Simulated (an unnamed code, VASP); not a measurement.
MnSn3: VASP beside the unnamed code

The input INCAR:

```
PREC = Accurate
ENCUT = 520
EDIFF = 1E-7
ISMEAR = 0
SIGMA = 0.1
LREAL = False
LASPH = True
NELM = 60
ALGO = Fast
ISIF = 2
LWAVE = False
LCHARG = True
GGA = PE
LELF = True
LVHAR = True
NBANDS = 36
```

Contents of KPOINTS:

```
regular mesh
0
Gamma
  10 10 10
```

Contents of POSCAR:

```
MnSn3
1.0
    0.0000000000      3.6188635736      3.6188635736
    3.6188635736      0.0000000000      3.6188635736
    3.6188635736      3.6188635736      0.0000000000
Sn Mn
3 1
Direct
    0.2500000000      0.2500000000      0.2500000000
    0.7500000000      0.7500000000      0.7500000000
    0.5000000000      0.5000000000      0.5000000000
    0.0000000000      0.0000000000      0.0000000000
```

Input for the unnamed code:

```yaml
crystal:
  lattice:
    - [0.0, 3.6188635736, 3.6188635736]
    - [3.6188635736, 0.0, 3.6188635736]
    - [3.6188635736, 3.6188635736, 0.0]
  atoms:
    - { symbol: Sn, position: [0.25, 0.25, 0.25] }
    - { symbol: Sn, position: [0.75, 0.75, 0.75] }
    - { symbol: Sn, position: [0.5, 0.5, 0.5] }
    - { symbol: Mn, position: [0.0, 0.0, 0.0] }
basis:
  ecutwfc: 420
kpoints:
  mp_grid: { grid: [10, 10, 10] }
hamiltonian:
  xc: pbe
scf:
  occupations: { method: gaussian, width: 0.1 }
  lower_state_search: "off"
output:
  forces: true
  stress: true
  eigenvalues: true
```

Alike in both runs: task single point; functional PBE; k mesh 10 × 10 × 10; occupations gaussian, width 0.1 eV; no spin polarisation.

```csv
,VASP,unnamed code
version,VASP 6.6.1,unnamed code
potentials or method,"VASP PAW PBE potentials, release 64 (Sn_d, Mn_pv)","scalar-relativistic, plane waves, PAW"
plane-wave cutoff (eV),520,420
valence electrons in the cell,55,57
```

|  | VASP | unnamed code | unnamed code less VASP |
| --- | --- | --- | --- |
| gap on the k mesh at the Fermi level (eV) | none | none | - |
| pressure (GPa) | -4.7 | -4.7 | -0.02 |

A gap of «none» marks a metal or a gap that the smearing closes. With one functional, cell and mesh, what is left measures potentials, basis and numerics. VASP's potentials hold 55 valence electrons a cell and the unnamed code's 57, so a difference there can come from the potentials and not from the codes.

How long it took:

|  | VASP | unnamed code |
| --- | --- | --- |
| wall time | not given | 14 s |
| run on | 1 core | 1 thread |
| processor | AMD EPYC 9R14 (Zen 4) | Intel Xeon at 2.5 GHz (Skylake/Cascade Lake) |
| launch command | `mpirun -np 1 vasp_std > vasp.out` | `dft run input.yaml --threads 1 --pin off --max-ram 2560MiB --backend cpu --events-out ev --progress --plain --runs-dir out` |

Each run was timed once on a shared host, so it is rough. A time includes anything else that the run computed. The unnamed code was a development build. These times show the scale of the cost.
